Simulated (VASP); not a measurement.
# Al2O3 (R3m) in VASP: a series of runs

The runs below take Al2O3 through single point, with PBE.

Program: VASP 6.6.1. These are calculated values, not measurements. Logs are shortened: lines on timing, memory, paths and dates and some standing lists are left out, and cuts for length are marked.

## Step 1: The cell of the first run

Symmetry: R3m, No. 160, trigonal system. The conventional cell has a = 3.002 Å, b = 3.002 Å, c = 17.127 Å, α = 90.00°, β = 90.00°, γ = 120.00°. Al (site symmetry 3m) has 5 O at 1.73 to 1.94 Å within 2.3 Å. Al (site symmetry 3m) has 6 O at 1.96 to 1.98 Å within 2.6 Å. O (site symmetry 3m) has 4 Al at 1.94 to 1.96 Å and 6 O at 2.55 to 2.58 Å within 2.6 Å. O (site symmetry 3m) has 4 Al at 1.91 to 1.98 Å and 6 O at 2.55 to 2.59 Å within 2.6 Å. O (site symmetry 3m) has 3 Al at 1.73 Å within 2.3 Å.

## Step 2: Single point, PBE

Input file INCAR:

```
PREC     = Accurate       # precision mode
ENCUT    = 600            # plane-wave cutoff, eV
EDIFF    = 1E-6           # SCF threshold, eV
ISMEAR   = -1             # smearing method
SIGMA    = 0.05           # smearing width, eV
LREAL    = False          # projectors in reciprocal space
LASPH    = True           # aspherical terms in the spheres
NELM     = 120            # most SCF steps
ALGO     = Normal         # electronic algorithm
ISIF     = 2              # what is computed and relaxed
LWAVE    = False          # write WAVECAR
LCHARG   = False          # write CHGCAR
GGA      = PE             # functional
NBANDS   = 20             # bands
GGA_COMPAT= False
```

Input file KPOINTS:

```
regular mesh
0
Gamma
  9 9 9
```

Input file POSCAR:

```
Al2O3
1.0
    1.5008432480      0.8665122532      5.7090466422
   -1.5008432480      0.8665122532      5.7090466422
    0.0000000000     -1.7330245065      5.7090466422
Al O
2 3
Direct
    0.3066251104      0.3066251104      0.3066251104
    0.8070970421      0.8070970421      0.8070970421
    0.1936237014      0.1936237014      0.1936237014
    0.4178692531      0.4178692531      0.4178692531
    0.9717838730      0.9717838730      0.9717838730
```

Potentials or basis: VASP PAW PBE potentials, release 64 (Al, O).

The run is started by

```
> cat potpaw_PBE.64/Al/POTCAR potpaw_PBE.64/O/POTCAR > POTCAR
> mpirun -np 1 vasp_std > vasp.out
```

OUTCAR:

```text
PREC = Accurate
   ENCUT = 600
   EDIFF = 1E-6
   ISMEAR = -1
   LREAL = False
   LASPH = True
   NELM = 120
   ISIF = 2
   GGA = PE

 ion  position               nearest neighbor table
   1  0.307  0.307  0.307-   5 1.73   5 1.73   5 1.73   4 1.91   3 1.94   2 3.33   2 3.33   2 3.33
                             2 3.35   2 3.35   2 3.35
   2  0.807  0.807  0.807-   3 1.96   3 1.96   3 1.96   4 1.98   4 1.98   4 1.98   1 3.33   1 3.33
                             1 3.33   1 3.35   1 3.35   1 3.35
   3  0.194  0.194  0.194-   1 1.94   2 1.96   2 1.96   2 1.96
   4  0.418  0.418  0.418-   1 1.91   2 1.98   2 1.98   2 1.98
   5  0.972  0.972  0.972-   1 1.73   1 1.73   1 1.73

  LATTYP: Found a trigonal (rhomboedric) cell.
 ALAT       =     5.9662875813
 COS(alpha) =     0.8734412137

  Lattice vectors:

 A1 = (   1.5008432480,   0.8665122532,   5.7090466422)
 A2 = (  -1.5008432480,   0.8665122532,   5.7090466422)
 A3 = (   0.0000000000,  -1.7330245065,   5.7090466422)

Analysis of symmetry for initial positions (statically):
=====================================================================
 Subroutine PRICEL returns:
 Original cell was already a primitive cell.

 Routine SETGRP: Setting up the symmetry group for a
 trigonal (rhombohedral) supercell.

 Subroutine GETGRP returns: Found  6 space group operations
 (whereof  6 operations were pure point group operations)
 out of a pool of 12 trial point group operations.

The static configuration has the point symmetry C_3v.

Analysis of symmetry for dynamics (positions and initial velocities):
=====================================================================
 Subroutine PRICEL returns:
 Original cell was already a primitive cell.

 Routine SETGRP: Setting up the symmetry group for a
 trigonal (rhombohedral) supercell.

 Subroutine GETGRP returns: Found  6 space group operations
 (whereof  6 operations were pure point group operations)
 out of a pool of 12 trial point group operations.

The dynamic configuration has the point symmetry C_3v.

 Subroutine INISYM returns: Found  6 space group operations
 (whereof  6 operations are pure point group operations),
 and found     1 'primitive' translations

----------------------------------------------------------------------------------------

                                     Primitive cell

  volume of cell :      44.5477

  direct lattice vectors                    reciprocal lattice vectors
     1.500843248  0.866512253  5.709046642     0.333146050  0.192341962  0.058386865
    -1.500843248  0.866512253  5.709046642    -0.333146050  0.192341962  0.058386865
     0.000000000 -1.733024507  5.709046642     0.000000000 -0.384683923  0.058386865

  length of vectors
     5.966287581  5.966287581  5.966287581     0.389089639  0.389089639  0.389089639

  position of ions in fractional coordinates (direct lattice)
     0.306625110  0.306625110  0.306625110
     0.807097042  0.807097042  0.807097042
     0.193623701  0.193623701  0.193623701
     0.417869253  0.417869253  0.417869253
     0.971783873  0.971783873  0.971783873

  ion indices of the primitive-cell ions
   primitive index   ion index
                 1           1
                 2           2
                 3           3
                 4           4
                 5           5

----------------------------------------------------------------------------------------

 KPOINTS: regular mesh

Automatic generation of k-mesh.
 Grid dimensions read from file:
 generate k-points for:    9    9    9

 Generating k-lattice:

  Cartesian coordinates                     Fractional coordinates (reciprocal lattice)
     0.037016228  0.021371329  0.006487429     0.111111111  0.000000000  0.000000000
    -0.037016228  0.021371329  0.006487429     0.000000000  0.111111111  0.000000000
     0.000000000 -0.042742658  0.006487429     0.000000000  0.000000000  0.111111111

  Length of vectors
     0.043232182  0.043232182  0.043232182

  Shift w.r.t. Gamma in fractional coordinates (k-lattice)
     0.000000000  0.000000000  0.000000000

 Subroutine IBZKPT returns following result:
 ===========================================

 Found     85 irreducible k-points:

 Following reciprocal coordinates:
            Coordinates               Weight
  0.000000  0.000000  0.000000      1.000000
  0.111111  0.000000  0.000000      6.000000
  0.222222  0.000000  0.000000      6.000000
  0.333333  0.000000 -0.000000      6.000000
  0.444444  0.000000  0.000000      6.000000
  0.111111  0.111111  0.000000      6.000000
[... 16 lines left out ...]
 -0.333333  0.333333  0.000000      6.000000
  0.444444  0.444444  0.000000      6.000000
 [... further k-points ...]
   k-points           NKPTS =     85   k-points in BZ     NKDIM =     85   number of bands    NBANDS=     20
   number of dos      NEDOS =    301   number of ions     NIONS =      5
   total plane-waves  NPLWV = 110592
   dimension x,y,z NGX =    48 NGY =   48 NGZ =   48
   dimension x,y,z NGXF=    96 NGYF=   96 NGZF=   96
   ions per type =               2   3
   NGX,Y,Z   is equivalent  to a cutoff of  13.37, 13.37, 13.37 a.u.
   NGXF,Y,Z  is equivalent  to a cutoff of  26.75, 26.75, 26.75 a.u.
 SYSTEM =  unknown system
   PREC   = accura    normal or accurate (medium, high low for compatibility)
   ISTART =      0    job   : 0-new  1-cont  2-samecut
   ICHARG =      2    charge: 1-file 2-atom 10-const
   ISPIN  =      1    spin polarized calculation?
   LNONCOLLINEAR =      F non collinear calculations
   LSORBIT =      F    spin-orbit coupling
   LASPH  =      T    aspherical Exc in radial PAW
   ENCUT  =  600.0 eV  44.10 Ry    6.64 a.u.  11.92 11.92 11.92*2*pi/ulx,y,z
   NELM   =    120;   NELMIN=  2; NELMDL= -5     # of ELM steps
   EDIFF  = 0.1E-05   stopping-criterion for ELM
   LREAL  =      F    real-space projection
   EDIFFG = 0.1E-04   stopping-criterion for IOM
   NSW    =      0    number of steps for IOM
   IBRION =     -1    ionic relax: 0-MD 1-quasi-New 2-CG
   NFREE  =      0    steps in history (QN), initial steepest desc. (CG)
   ISIF   =      2    stress and relaxation
   ISYM   =      2    0-nonsym 1-usesym 2-fastsym
   POTIM  = 0.5000    time-step for ionic-motion
   TEBEG  =    0.0;   TEEND  =   0.0 temperature during run
   PSTRESS=    0.0 pullay stress
   NELECT =      24.0000    total number of electrons
   NUPDOWN=      -1.0000    fix difference up-down
   EMIN   =  10.00;   EMAX   =-10.00  energy-range for DOS
   EFERMI =   0.00;   METHOD = LEGACY
   ISMEAR =    -1;   SIGMA  =   0.05  broadening in eV -4-tet -1-fermi 0-gaus
   EFERMI_NEDOS =   21; number of points for ismear=-14 and -15
   IALGO  =     38    algorithm
   IMIX   =      4    mixing-type and parameters
     AMIX     =   0.40;   BMIX     =  1.00
     AMIX_MAG =   1.60;   BMIX_MAG =  1.00
  volume/ion in A,a.u.               =       8.91        60.12
  Fermi-wavevector in a.u.,A,eV,Ry     =   1.332100  2.517305 24.143421  1.774491
  Thomas-Fermi vector in A             =   2.461061
   LORBIT       =      0    0 simple, 1 ext, 2 COOP (PROOUT), +10 PAW based schemes
   GGA     = PE    functional components
   LHFCALC =     F    Hartree Fock is set to
   AEXX    =    0.0000 exact exchange contribution
   IVDW    =     0    specifies the selected vdW correction
   LEPSILON=     F    determine dielectric tensor
   LRPA    =     F    only Hartree local field effects (RPA)
 non-spin polarized calculation
  energy-cutoff  :      600.00
  volume of cell :       44.55
 maximum number of plane-waves:      1510
   NGX = 23   NGY = 23   NGZ = 23

 number of electron      24.0000001 magnetization

 Free energy of the ion-electron system (eV)
  ---------------------------------------------------
  ext. energy  EPLUGINS =         0.00000000
  ---------------------------------------------------
  free energy    TOTEN  =       -36.89759020 eV

  energy without entropy =      -36.89759020  energy(sigma->0) =      -36.89759020

 E-fermi :   7.4075     XC(G=0): -11.4038

 val. band max:        6.4630197778   @ k =   0.0000   0.0000   0.0000
 cond. band min:      10.8176529586   @ k =   0.0000   0.0000   0.0000
 fundamental gap:      4.3546331808
 Fermi energy:         7.4075230600

 k-point     1 :       0.0000    0.0000    0.0000
  band No.  band energies     occupation
      1     -13.4340      2.00000
      2     -11.6461      2.00000
      3     -10.5441      2.00000
      4       1.3717      2.00000
      5       2.0066      2.00000
      6       2.6051      2.00000
[... 12 lines left out ...]
     19      20.4362      0.00000
     20      20.5062      0.00000

 k-point     2 :       0.1111    0.0000    0.0000
  band No.  band energies     occupation
      1     -13.3040      2.00000
      2     -11.5799      2.00000
      3     -10.4929      2.00000
      4       1.0538      2.00000
      5       1.8865      2.00000
      6       2.5253      2.00000
[... 12 lines left out ...]
     19      20.6312      0.00000
     20      20.7799      0.00000

 k-point     3 :       0.2222    0.0000    0.0000
  band No.  band energies     occupation
      1     -12.9464      2.00000
      2     -11.4000      2.00000
      3     -10.3840      2.00000
      4       0.3440      2.00000
      5       1.4689      2.00000
      6       2.3341      2.00000
[... 12 lines left out ...]
     19      20.4394      0.00000
     20      21.0073      0.00000

 k-point     4 :       0.3333    0.0000   -0.0000
  band No.  band energies     occupation
      1     -12.4714      2.00000
      2     -11.1589      2.00000
      3     -10.3275      2.00000
      4      -0.4270      2.00000
      5       0.9622      2.00000
      6       1.8318      2.00000
[... 12 lines left out ...]
     19      20.5282      0.00000
     20      21.5405      0.00000

 k-point     5 :       0.4444    0.0000    0.0000
  band No.  band energies     occupation
      1     -12.1010      2.00000
      2     -10.9403      2.00000
      3     -10.3905      2.00000
      4      -0.9234      2.00000
      5       0.6549      2.00000
      6       1.3281      2.00000
[... 12 lines left out ...]
     19      20.8092      0.00000
     20      21.4712      0.00000

 k-point     6 :       0.1111    0.1111    0.0000
  band No.  band energies     occupation
      1     -13.2961      2.00000
      2     -11.6107      2.00000
      3     -10.4678      2.00000
      4       1.0199      2.00000
      5       1.8915      2.00000
      6       2.5186      2.00000
[... 12 lines left out ...]
     19      20.6680      0.00000
     20      20.7907      0.00000

 k-point     7 :       0.2222    0.1111   -0.0000
  band No.  band energies     occupation
      1     -13.0456      2.00000
      2     -11.5061      2.00000
      3     -10.3749      2.00000
      4       0.6002      2.00000
      5       1.5792      2.00000
      6       2.1775      2.00000
[... 12 lines left out ...]
     19      20.2116      0.00000
     20      21.0062      0.00000
[... 277 lines left out ...]
 k-point    20 :       0.3333    0.3333   -0.0000
  band No.  band energies     occupation
      1     -12.4310      2.00000
      2     -11.2683      2.00000
      3     -10.2595      2.00000
      4      -0.3333      2.00000
      5       0.8169      2.00000
      6       1.6809      2.00000
[... 12 lines left out ...]
     19      19.8711      0.00000
     20      21.2246      0.00000

 k-point    21 :       0.4444    0.3333   -0.0000
  band No.  band energies     occupation
      1     -12.1707      2.00000
      2     -11.0808      2.00000
      3     -10.3110      2.00000
      4      -0.5417      2.00000
      5       0.6235      2.00000
      6       1.2449      2.00000
[... 12 lines left out ...]
     19      19.8355      0.00000
     20      21.5090      0.00000

 k-point    22 :      -0.4444    0.3333   -0.0000
  band No.  band energies     occupation
      1     -11.9440      2.00000
      2     -10.8202      2.00000
      3     -10.4377      2.00000
      4      -0.4622      2.00000
      5       0.3671      2.00000
      6       1.0885      2.00000
[... 12 lines left out ...]
     19      20.0393      0.00000
     20      21.3770      0.00000

 k-point    23 :      -0.3333    0.3333    0.0000
  band No.  band energies     occupation
      1     -11.8555      2.00000
      2     -10.6453      2.00000
      3     -10.5509      2.00000
      4      -0.1711      2.00000
      5       0.0239      2.00000
      6       1.0445      2.00000
[... 12 lines left out ...]
     19      20.7069      0.00000
     20      21.0055      0.00000

 k-point    24 :       0.4444    0.4444    0.0000
  band No.  band energies     occupation
      1     -12.0726      2.00000
      2     -10.9938      2.00000
      3     -10.3739      2.00000
      4      -0.8188      2.00000
      5       0.3658      2.00000
      6       1.4463      2.00000
[... 12 lines left out ...]
     19      19.9530      0.00000
     20      21.7909      0.00000

 [... further k-points ...]

------------------------ aborting loop because EDIFF is reached ----------------------------------------

  FORCE on cell =-STRESS in cart. coord.  units (eV):
  Direction    XX          YY          ZZ          XY          YZ          ZX
  --------------------------------------------------------------------------------------
  -------------------------------------------------------------------------------------
  Total        2.4621245      2.4621245      3.0321768      0.0000000     -0.0000000      0.0000000
  in kB       88.5514576     88.5514576    109.0536525      0.0000000     -0.0000000      0.0000000
  external PRESSURE =      95.3855225 kB  Pullay stress =       0.0000000 kB

 VOLUME and BASIS-vectors are now :
 -----------------------------------------------------------------------------
  energy-cutoff  :      600.00
  volume of cell :       44.55
      direct lattice vectors                 reciprocal lattice vectors
     1.500843248  0.866512253  5.709046642     0.333146050  0.192341962  0.058386865
    -1.500843248  0.866512253  5.709046642    -0.333146050  0.192341962  0.058386865
     0.000000000 -1.733024507  5.709046642     0.000000000 -0.384683923  0.058386865

 POSITION                                       TOTAL-FORCE (eV/Angst)
 -----------------------------------------------------------------------------------
      0.00000     -0.00000      5.25161         0.000000      0.000000     -0.002015
      0.00000     -0.00000     13.82326         0.000000      0.000000     -0.001224
      0.00000     -0.00000      3.31622         0.000000      0.000000     -0.001848
      0.00000     -0.00000      7.15691         0.000000     -0.000000      0.003786
      0.00000     -0.00000     16.64388         0.000000     -0.000000      0.001301
 -----------------------------------------------------------------------------------
    total drift:                                0.000000      0.000000     -0.000035

  FREE ENERGIE OF THE ION-ELECTRON SYSTEM (eV)
  ---------------------------------------------------
  free  energy   TOTEN  =       -36.8975901996 eV

  energy  without entropy=      -36.8975901996  energy(sigma->0) =      -36.89759020
```

It took 1.9 min on 1 thread of Intel Xeon 6975P-C (Granite Rapids), shared host; peak memory 0.33 GiB.

What came out:

```yaml
Free_energy: -36.8976 eV
Pressure: 9.5 GPa
Largest_force: 0.004 eV/Å
Band_gap_on_the_k_mesh: 4.35 eV
```

Forces in eV/Å, atoms in the order of the input:
```
Al   0.000  0.000 -0.002
Al   0.000  0.000 -0.001
O    0.000  0.000 -0.002
O    0.000  0.000  0.004
O    0.000  0.000  0.001
```

Caveat: the cell stands under pressure; an odd mesh through Γ misses points on the zone boundary, where band edges can lie.

[end of part 1 of 2]
